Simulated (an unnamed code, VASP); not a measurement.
# Two plane-wave programs on CoSi2

File INCAR:

```
SYSTEM = CoSi2
PREC = Accurate
ENCUT = 520
EDIFF = 1E-6
ISMEAR = 0
SIGMA = 0.15
LREAL = .FALSE.
LASPH = .TRUE.
NELM = 60
ALGO = Normal
ISIF = 2
LWAVE = .FALSE.
LCHARG = .FALSE.
GGA = PS
NBANDS = 36
```

KPOINTS

```
regular mesh
0
G
  14 14 5
  0 0 0
```

The input POSCAR:

```
CoSi2
1.0
    2.6562539695     -2.6562539695      0.0000000000
    2.6562539695      0.0000000000     -2.6562539695
    5.3125079389      5.3125079389      5.3125079389
Co Si
3 6
Direct
    1.0000000000      0.0000000000      0.0000000000
    0.3333333333      0.3333333333      0.6666666667
    0.6666666667      0.6666666667      0.3333333333
    0.6666666667      0.6666666667      0.5833333333
    1.0000000000      0.0000000000      0.2500000000
    0.3333333333      0.3333333333      0.9166666667
    0.6666666667      0.6666666667      0.0833333333
    1.0000000000      1.0000000000      0.7500000000
    0.3333333333      0.3333333333      0.4166666667
```

Input for the unnamed code:

```yaml
crystal:
  lattice:
    - [2.6562539695, -2.6562539695, 0.0]
    - [2.6562539695, 0.0, -2.6562539695]
    - [5.3125079389, 5.3125079389, 5.3125079389]
  atoms:
    - { symbol: Co, position: [1.0, 0.0, 0.0] }
    - { symbol: Co, position: [0.3333333333, 0.3333333333, 0.6666666667] }
    - { symbol: Co, position: [0.6666666667, 0.6666666667, 0.3333333333] }
    - { symbol: Si, position: [0.6666666667, 0.6666666667, 0.5833333333] }
    - { symbol: Si, position: [1.0, 0.0, 0.25] }
    - { symbol: Si, position: [0.3333333333, 0.3333333333, 0.9166666667] }
    - { symbol: Si, position: [0.6666666667, 0.6666666667, 0.0833333333] }
    - { symbol: Si, position: [1.0, 1.0, 0.75] }
    - { symbol: Si, position: [0.3333333333, 0.3333333333, 0.4166666667] }
basis:
  ecutwfc: 420
kpoints:
  mp_grid: { grid: [14, 14, 5] }
hamiltonian:
  xc: pbesol
scf:
  occupations: { method: gaussian, width: 0.15 }
output:
  forces: true
  stress: true
  eigenvalues: true
```

Alike in both runs: task single point; functional PBEsol; k mesh 14 × 14 × 5; occupations gaussian, width 0.15 eV; no spin polarisation.

|  | VASP | unnamed code |
| --- | --- | --- |
| version | VASP 6.6.1 | unnamed code |
| potentials or method | VASP PAW PBE potentials, release 64 (Co, Si) | scalar-relativistic, plane waves, PAW |
| plane-wave cutoff (eV) | 520 | 420 |
| valence electrons in the cell | 51 | 75 |

|  | VASP | unnamed code | unnamed code less VASP |
| --- | --- | --- | --- |
| gap on the k mesh at the Fermi level (eV) | none | none | - |
| pressure (GPa) | 0.2 | 0.0 | -0.18 |

VASP's potentials were made for PBE, not for PBEsol. A gap of «none» marks a metal or a gap that the smearing closes. VASP's potentials hold 51 valence electrons a cell and the unnamed code's 75, so a difference there can come from the potentials and not from the codes.

Run times:

- unnamed code: 18 s of wall time on 2 threads of an Arm Neoverse V1, started by `dft run input.yaml --threads 2 --pin off --max-ram 5120MiB --backend cpu --events-out ev --progress --plain --runs-dir out`.

Each time is that of a single run on a host shared with other jobs, which can slow it. A time includes anything else that the run computed. The unnamed code was a development build.
